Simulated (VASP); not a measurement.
Here is a VASP 6.6.1 calculation.

File INCAR:

```
SYSTEM = Ti2O3
  ALGO = Normal
  EDIFF = 1E-6
  ENCUT = 600
  GGA = PE
  GGA_COMPAT = .False.
  ISIF = 2
  ISMEAR = -1
  LASPH = .True.
  LCHARG = .False.
  LREAL = .False.
  LWAVE = .False.
  NBANDS = 53
  NELM = 120
  PREC = Accurate
  SIGMA = 0.06122561905347299
```

File KPOINTS:

```
k-points
0
Gamma
  8 8 8
  0 0 0
```

Contents of POSCAR:

```
Ti2O3
1.0
    4.6724719063      0.0000000000      0.0000000000
    0.0000000000      4.6724719063      0.0000000000
    0.0000000000      0.0000000000      4.6724719063
Ti O
4 6
Direct
    0.2500000000      0.2500000000      0.2500000000
    0.7500000000      0.7500000000      0.2500000000
    0.7500000000      0.2500000000      0.7500000000
    0.2500000000      0.7500000000      0.7500000000
    0.5000000000      0.0000000000      0.0000000000
    0.0000000000      0.5000000000      0.0000000000
    0.0000000000      0.0000000000      0.5000000000
    0.5000000000      0.5000000000      0.0000000000
    0.5000000000      0.0000000000      0.5000000000
    0.0000000000      0.5000000000      0.5000000000
```

Potentials or basis: VASP PAW PBE potentials, release 64 (Ti_sv, O).

Launch:

```console
$ cat potpaw_PBE.64/Ti_sv/POTCAR potpaw_PBE.64/O/POTCAR > POTCAR
$ mpirun -np 1 vasp_std > vasp.out
```

Task: What does it give for the band gap on the k mesh?

Result: Zero (bands 42 and 43 overlap by 0.31 eV).

Task: Estimate the pressure.

Result: 15.1 GPa.

Caveat: the cell stands under pressure; semilocal functionals often make such compounds metallic where correlation or magnetic order opens a gap, which also shifts bond lengths.

Run time: the PBE single point behind this (10 atoms in its input) took 7.9 min (wall time) on one MPI rank of virtual AMD Turin. The host was shared, so the time is rough.
